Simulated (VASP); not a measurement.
A run of VASP 6.6.1 is set up as follows.

File INCAR:

```
PREC = Accurate
ENCUT = 400
EDIFF = 1E-6
ISMEAR = 0
SIGMA = 0.1
LREAL = False
LASPH = True
NELM = 120
ALGO = Normal
ISIF = 2
LWAVE = False
LCHARG = False
LDIPOL = True
IDIPOL = 3
DIPOL = 0.5 0.5 0.500
GGA = PE
IVDW = 12
NBANDS = 20
GGA_COMPAT = False
NELMDL = -8
```

Contents of KPOINTS:

```
regular mesh
0
Gamma
  15 15 1
```

Contents of POSCAR:

```
NbTe2
1.0
    3.4980000000      0.0000000000      0.0000000000
   -1.7490000000      3.0293568624      0.0000000000
    0.0000000000      0.0000000000     32.0000000000
Nb Te
1 2
Direct
    0.0000000000      0.0000000000      0.5000000000
    0.3333333333      0.6666666667      0.5545781250
    0.6666666667      0.3333333333      0.4454218750
```

Potentials or basis: VASP PAW PBE potentials, release 64 (Nb_sv, Te).

Launch:

```sh
$ cat potpaw_PBE.64/Nb_sv/POTCAR potpaw_PBE.64/Te/POTCAR > POTCAR
$ mpirun -np 1 vasp_std > vasp.out
```

Question: What does it give for the band gap on the k mesh?

Answer: Zero (an odd number of electrons rules out a gap without spin polarisation).

Question: Predict the largest force.

Answer: 2.337 eV/Å.

Forces in eV/Å, atoms in the order of the input:
```
Nb   0.000  0.000  0.000
Te   0.000  0.000  2.337
Te   0.000  0.000 -2.337
```

Caveat: spin-orbit coupling is left out, which moves the levels of the heavy elements; an odd number of electrons without spin polarisation forces a metal; a magnetic or distorted state may lie lower.

The PBE+D3(BJ) single point behind this (3 atoms in its input) took 3.7 min of wall time on one MPI rank of Intel Xeon 8481C. The host was shared, so the time is rough.
